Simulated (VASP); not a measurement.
# SiO2 (C2) in VASP: further runs, part 2 of 3

VASP 6.6.1. The steps go on from the part before.

## (3) Single point, PBE (strain +0.0750 x Voigt [0, 1, 0, 0, 0, 0])

File INCAR:

```
SYSTEM = SiO2
PREC = Accurate
ENCUT = 600
EDIFF = 1E-6
ISMEAR = 0
SIGMA = 0.05
LREAL = .False.
LASPH = .True.
NELM = 120
ALGO = Normal
ISIF = 2
LWAVE = .False.
LCHARG = .False.
GGA = PE
NBANDS = 34
GGA_COMPAT = .False.
```

File KPOINTS:

```
regular mesh
0
Gamma
  6 6 4
  0 0 0
```

File POSCAR:

```
SiO2
1.0
    5.0201408610      0.0000000000      0.0000000000
   -2.5100704305      4.6736372299      0.0000000000
    0.0000000000      0.0000000000      5.5089608471
Si O
3 6
Direct
    0.4765148385      0.0000000000      0.3333333333
    1.0000000000      0.4765148385      0.6666666667
    0.5234851615      0.5234851615      0.0000000000
    0.4144616106      0.2557761119      0.2054400650
    0.7442238881      0.1586854988      0.5387733983
    0.8413145012      0.5855383894      0.8721067316
    0.2557761119      0.4144616106      0.7945599350
    0.1586854988      0.7442238881      0.4612266017
    0.5855383894      0.8413145012      0.1278932684
```

Potentials or basis: VASP PAW PBE potentials, release 64 (Si, O).

Started as:

```console
cat potpaw_PBE.64/Si/POTCAR potpaw_PBE.64/O/POTCAR > POTCAR
mpirun -np 1 vasp_std > vasp.out
```

OUTCAR:

```text
SYSTEM = SiO2
   PREC = Accurate
   ENCUT = 600
   EDIFF = 1E-6
   ISMEAR = 0
   LREAL = .False.
   LASPH = .True.
   NELM = 120
   ISIF = 2
   GGA = PE

 ion  position               nearest neighbor table
   1  0.477  0.000  0.333-   9 1.65   5 1.65   8 1.68   4 1.68
   2  0.000  0.477  0.667-   7 1.63   6 1.64   8 1.69   5 1.71   3 3.12   3 3.12
   3  0.523  0.523  0.000-   6 1.63   7 1.64   4 1.69   9 1.71   2 3.12   2 3.12
   4  0.414  0.256  0.205-   1 1.68   3 1.69
   5  0.744  0.159  0.539-   1 1.65   2 1.71
   6  0.841  0.586  0.872-   3 1.63   2 1.64
   7  0.256  0.414  0.795-   2 1.63   3 1.64
   8  0.159  0.744  0.461-   1 1.68   2 1.69
   9  0.586  0.841  0.128-   1 1.65   3 1.71

  LATTYP: Found a base centered orthorhombic cell.
 ALAT       =     5.0201408610
 B/A-ratio  =     1.8619546181
 C/A-ratio  =     1.0973717670

  Lattice vectors:

 A1 = (   2.5100704305,  -4.6736372299,   0.0000000000)
 A2 = (   2.5100704305,   4.6736372299,   0.0000000000)
 A3 = (   0.0000000000,   0.0000000000,   5.5089608471)

Analysis of symmetry for initial positions (statically):
=====================================================================
 Subroutine PRICEL returns:
 Original cell was already a primitive cell.

 Routine SETGRP: Setting up the symmetry group for a
 base centered orthorhombic supercell.

 Subroutine GETGRP returns: Found  2 space group operations
 (whereof  1 operations were pure point group operations)
 out of a pool of  8 trial point group operations.

The static configuration has the point symmetry C_1 .
 The point group associated with its full space group is C_2 .

Analysis of symmetry for dynamics (positions and initial velocities):
=====================================================================
 Subroutine PRICEL returns:
 Original cell was already a primitive cell.

 Routine SETGRP: Setting up the symmetry group for a
 base centered orthorhombic supercell.

 Subroutine GETGRP returns: Found  2 space group operations
 (whereof  1 operations were pure point group operations)
 out of a pool of  8 trial point group operations.

The dynamic configuration has the point symmetry C_1 .
 The point group associated with its full space group is C_2 .

 Subroutine INISYM returns: Found  2 space group operations
 (whereof  1 operations are pure point group operations),
 and found     1 'primitive' translations

----------------------------------------------------------------------------------------

                                     Primitive cell

  volume of cell :     129.2530

  direct lattice vectors                    reciprocal lattice vectors
     5.020140861  0.000000000  0.000000000     0.199197598  0.106983057  0.000000000
    -2.510070430  4.673637230  0.000000000     0.000000000  0.213966115  0.000000000
     0.000000000  0.000000000  5.508960847     0.000000000  0.000000000  0.181522437

  length of vectors
     5.020140861  5.305029550  5.508960847     0.226108508  0.213966115  0.181522437

  position of ions in fractional coordinates (direct lattice)
     0.476514839  0.000000000  0.333333333
     0.000000000  0.476514839  0.666666667
     0.523485161  0.523485161  0.000000000
     0.414461611  0.255776112  0.205440065
     0.744223888  0.158685499  0.538773398
[... 68 lines left out ...]
  0.333333  0.166667  0.250000      4.000000
 [... further k-points ...]
   k-points           NKPTS =     47   k-points in BZ     NKDIM =     47   number of bands    NBANDS=     34
   number of dos      NEDOS =    301   number of ions     NIONS =      9
   total plane-waves  NPLWV =  80640
   dimension x,y,z NGX =    40 NGY =   42 NGZ =   48
   dimension x,y,z NGXF=    80 NGYF=   84 NGZF=   96
   ions per type =               3   6
   NGX,Y,Z   is equivalent  to a cutoff of  13.25, 13.16, 14.49 a.u.
   NGXF,Y,Z  is equivalent  to a cutoff of  26.49, 26.32, 28.97 a.u.
 SYSTEM =  SiO2
   PREC   = accura    normal or accurate (medium, high low for compatibility)
   ISTART =      0    job   : 0-new  1-cont  2-samecut
   ICHARG =      2    charge: 1-file 2-atom 10-const
   ISPIN  =      1    spin polarized calculation?
   LNONCOLLINEAR =      F non collinear calculations
   LSORBIT =      F    spin-orbit coupling
   LASPH  =      T    aspherical Exc in radial PAW
   ENCUT  =  600.0 eV  44.10 Ry    6.64 a.u.  10.03 10.60 11.00*2*pi/ulx,y,z
   NELM   =    120;   NELMIN=  2; NELMDL= -5     # of ELM steps
   EDIFF  = 0.1E-05   stopping-criterion for ELM
   LREAL  =      F    real-space projection
   EDIFFG = 0.1E-04   stopping-criterion for IOM
   NSW    =      0    number of steps for IOM
   IBRION =     -1    ionic relax: 0-MD 1-quasi-New 2-CG
   NFREE  =      0    steps in history (QN), initial steepest desc. (CG)
   ISIF   =      2    stress and relaxation
   ISYM   =      2    0-nonsym 1-usesym 2-fastsym
   POTIM  = 0.5000    time-step for ionic-motion
   TEBEG  =    0.0;   TEEND  =   0.0 temperature during run
   PSTRESS=    0.0 pullay stress
   NELECT =      48.0000    total number of electrons
   NUPDOWN=      -1.0000    fix difference up-down
   EMIN   =  10.00;   EMAX   =-10.00  energy-range for DOS
   EFERMI =   0.00;   METHOD = LEGACY
   ISMEAR =     0;   SIGMA  =   0.05  broadening in eV -4-tet -1-fermi 0-gaus
   EFERMI_NEDOS =   21; number of points for ismear=-14 and -15
   IALGO  =     38    algorithm
   IMIX   =      4    mixing-type and parameters
     AMIX     =   0.40;   BMIX     =  1.00
     AMIX_MAG =   1.60;   BMIX_MAG =  1.00
  volume/ion in A,a.u.               =      14.36        96.92
  Fermi-wavevector in a.u.,A,eV,Ry     =   1.176725  2.223688 18.839744  1.384682
  Thomas-Fermi vector in A             =   2.313084
   LORBIT       =      0    0 simple, 1 ext, 2 COOP (PROOUT), +10 PAW based schemes
   GGA     = PE    functional components
   LHFCALC =     F    Hartree Fock is set to
   AEXX    =    0.0000 exact exchange contribution
   IVDW    =     0    specifies the selected vdW correction
   LEPSILON=     F    determine dielectric tensor
   LRPA    =     F    only Hartree local field effects (RPA)
 non-spin polarized calculation
 Gauss-broadening in eV      SIGMA  =   0.05
  energy-cutoff  :      600.00
  volume of cell :      129.25
 maximum number of plane-waves:      4346
   NGX = 21   NGY = 21   NGZ = 23

 number of electron      48.0000002 magnetization

 Free energy of the ion-electron system (eV)
  ---------------------------------------------------
  ext. energy  EPLUGINS =         0.00000000
  ---------------------------------------------------
  free energy    TOTEN  =       -70.59505391 eV

  energy without entropy =      -70.59505391  energy(sigma->0) =      -70.59505391

 E-fermi :   0.3997     XC(G=0):  -8.6055

 val. band max:        0.1870840306   @ k =   0.5000   0.1667   0.0000
 cond. band min:       5.1391558814   @ k =   0.0000   0.0000   0.0000
 fundamental gap:      4.9520718508
 Fermi energy:         0.3997234933

 k-point     1 :       0.0000    0.0000    0.0000
  band No.  band energies     occupation
      1     -18.8291      2.00000
      2     -17.5700      2.00000
      3     -17.2520      2.00000
      4     -17.1330      2.00000
      5     -16.7714      2.00000
      6     -16.6597      2.00000
[... 877 lines left out ...]
     33      11.0855      0.00000
     34      11.4940      0.00000

 [... further k-points ...]

------------------------ aborting loop because EDIFF is reached ----------------------------------------

  FORCE on cell =-STRESS in cart. coord.  units (eV):
  Direction    XX          YY          ZZ          XY          YZ          ZX
  --------------------------------------------------------------------------------------
  -------------------------------------------------------------------------------------
  Total       -3.9551996    -15.9989385     -6.6842171      0.0000000      0.6463861      0.0000000
  in kB      -49.0273476   -198.3175567    -82.8553472      0.0000000      8.0123891      0.0000000
  external PRESSURE =    -110.0667505 kB  Pullay stress =       0.0000000 kB

 VOLUME and BASIS-vectors are now :
 -----------------------------------------------------------------------------
  energy-cutoff  :      600.00
  volume of cell :      129.25
      direct lattice vectors                 reciprocal lattice vectors
     5.020140861  0.000000000  0.000000000     0.199197598  0.106983057  0.000000000
    -2.510070430  4.673637230  0.000000000     0.000000000  0.213966115  0.000000000
     0.000000000  0.000000000  5.508960847     0.000000000  0.000000000  0.181522437

 POSITION                                       TOTAL-FORCE (eV/Angst)
 -----------------------------------------------------------------------------------
      2.39217      0.00000      1.83632        -0.604371      0.000000     -0.000000
     -1.19609      2.22706      3.67264        -0.416344     -0.240349     -1.551579
      1.31398      2.44658      0.00000        -0.416344      0.240349      1.551579
      1.43864      1.19540      1.13176         0.501536      0.213306     -0.433316
      3.33780      0.74164      2.96808         0.223831      1.541543      0.440184
      2.75377      2.73659      4.80440        -0.006838     -0.306470     -0.177441
      0.24370      1.93704      4.37720        -0.006838      0.306470      0.177441
     -1.07143      3.47823      2.54088         0.501536     -0.213306      0.433316
      0.82773      3.93200      0.70456         0.223831     -1.541543     -0.440184
 -----------------------------------------------------------------------------------
    total drift:                               -0.000331      0.000012     -0.000005

  FREE ENERGIE OF THE ION-ELECTRON SYSTEM (eV)
  ---------------------------------------------------
  free  energy   TOTEN  =       -70.5950539091 eV

  energy  without entropy=      -70.5950539091  energy(sigma->0) =      -70.59505391
```

Wall time 5.3 min (1 thread of Oxide Virtual Turin-like, shared host); peak memory 0.34 GiB.

Results:

- Free energy: -70.5951 eV
- Pressure: -11.0 GPa
- Largest force: 1.624 eV/Å
- Band gap on the k mesh: 4.95 eV (least direct gap 5.23 eV)

Forces in eV/Å, atoms in the order of the input:
```
Si  -0.604  0.000  0.000
Si  -0.416 -0.240 -1.552
Si  -0.416  0.240  1.552
O    0.502  0.213 -0.433
O    0.224  1.542  0.440
O   -0.007 -0.306 -0.177
O   -0.007  0.306  0.177
O    0.502 -0.213  0.433
O    0.224 -1.542 -0.440
```

Levels at points of the mesh, in eV from the valence-band top:
```tsv
k point	band 21	band 22	band 23	band 24	band 25	band 26	band 27	band 28
(0.00, 0.00, 0.00)	-0.75	-0.64	-0.28	-0.28	4.95	8.36	8.63	8.75
(0.50, 0.00, 0.00)	-1.03	-0.67	-0.18	-0.01	6.85	7.77	8.86	8.98
(0.00, 0.50, 0.00)	-0.91	-0.67	-0.33	-0.06	7.19	7.88	8.45	9.01
(0.00, 0.00, 0.50)	-1.17	-0.25	-0.10	-0.10	6.65	6.95	8.50	8.93
(0.50, 0.00, 0.50)	-0.92	-0.61	-0.52	-0.16	7.06	8.02	8.96	9.11
(0.00, 0.50, 0.50)	-0.83	-0.72	-0.56	-0.28	7.38	7.97	8.93	9.03
```

Caveat: the cell differs from its parent crystal (strain +0.0750 x Voigt [0, 1, 0, 0, 0, 0]); the stress differs along the axes, from -20 to -5 GPa; forces of over 1 eV/Å act on the atoms, so gaps and moduli don't describe the material at rest. A k mesh can miss the band edges.

## (4) Single point, PBE (strain +0.0875 x Voigt [0, 1, 0, 0, 0, 0])

File INCAR:

```
SYSTEM = SiO2
PREC     = Accurate       ! precision mode
ENCUT    = 600            ! plane-wave cutoff, eV
EDIFF    = 1E-6           ! SCF threshold, eV
ISMEAR   = 0              ! smearing method
SIGMA    = 0.05           ! smearing width, eV
LREAL    = .FALSE.        ! projectors in reciprocal space
LASPH    = .TRUE.         ! aspherical terms in the spheres
NELM     = 120            ! most SCF steps
ALGO     = Normal         ! electronic algorithm
ISIF     = 2              ! what is computed and relaxed
LWAVE    = .FALSE.        ! write WAVECAR
LCHARG   = .TRUE.         ! write CHGCAR
GGA      = PE             ! functional
LELF     = .TRUE.         ! ELF
LVHAR    = .TRUE.       
NBANDS   = 34             ! bands
GGA_COMPAT= .FALSE.
```

File KPOINTS:

```
regular mesh
0
G
  6 6 4
  0 0 0
```

POSCAR: that of step 3 with these lines changed.

```diff
@@ -3,3 +3,3 @@
     5.0201408610      0.0000000000      0.0000000000
-   -2.5100704305      4.6736372299      0.0000000000
+   -2.5100704305      4.7279818489      0.0000000000
     0.0000000000      0.0000000000      5.5089608471
```

Started as:

```console
cat potpaw_PBE.64/Si/POTCAR potpaw_PBE.64/O/POTCAR > POTCAR
mpirun -np 1 vasp_std > vasp.out
```

Wall time 5 min (1 thread of Oxide Virtual Turin-like, shared host); peak memory 0.35 GiB.

It converged, with:

| Item | Value |
| --- | --- |
| Free energy | -70.3999 eV |
| Pressure | -12.4 GPa |
| Largest force | 1.800 eV/Å |
| Band gap on the k mesh | 4.80 eV (least direct gap 5.07 eV) |

Forces on the atoms (eV/Å):
```
Si  -0.654  0.000  0.000
Si  -0.460 -0.234 -1.724
Si  -0.460  0.234  1.724
O    0.560  0.238 -0.489
O    0.236  1.704  0.475
O   -0.009 -0.353 -0.203
O   -0.009  0.353  0.203
O    0.560 -0.238  0.489
O    0.236 -1.704 -0.475
```

Stress tensor (GPa, compression positive):
```
 -5.49   0.00   0.00
  0.00 -22.46   0.89
  0.00   0.89  -9.25
```

Levels at points of the mesh, in eV from the valence-band top:
```
           k point  band 21  band 22  band 23  band 24  band 25  band 26  band 27  band 28
(0.00, 0.00, 0.00)    -0.72    -0.67    -0.28    -0.27     4.80     8.20     8.50     8.65
(0.50, 0.00, 0.00)    -1.03    -0.65    -0.17    -0.01     6.65     7.59     8.74     8.89
(0.00, 0.50, 0.00)    -0.91    -0.64    -0.35    -0.06     7.04     7.73     8.25     8.90
(0.00, 0.00, 0.50)    -1.19    -0.27    -0.10    -0.09     6.47     6.81     8.43     8.82
(0.50, 0.00, 0.50)    -0.94    -0.59    -0.51    -0.16     6.83     7.83     8.87     9.01
(0.00, 0.50, 0.50)    -0.84    -0.71    -0.55    -0.28     7.18     7.79     8.78     8.92
```

Caveat: the cell differs from its parent crystal (strain +0.0875 x Voigt [0, 1, 0, 0, 0, 0]); the stress differs along the axes, from -22 to -5 GPa; forces of over 1 eV/Å act on the atoms, so gaps and moduli don't describe the material at rest. A k mesh can miss the band edges.

(Continued in part 3 of 3.)
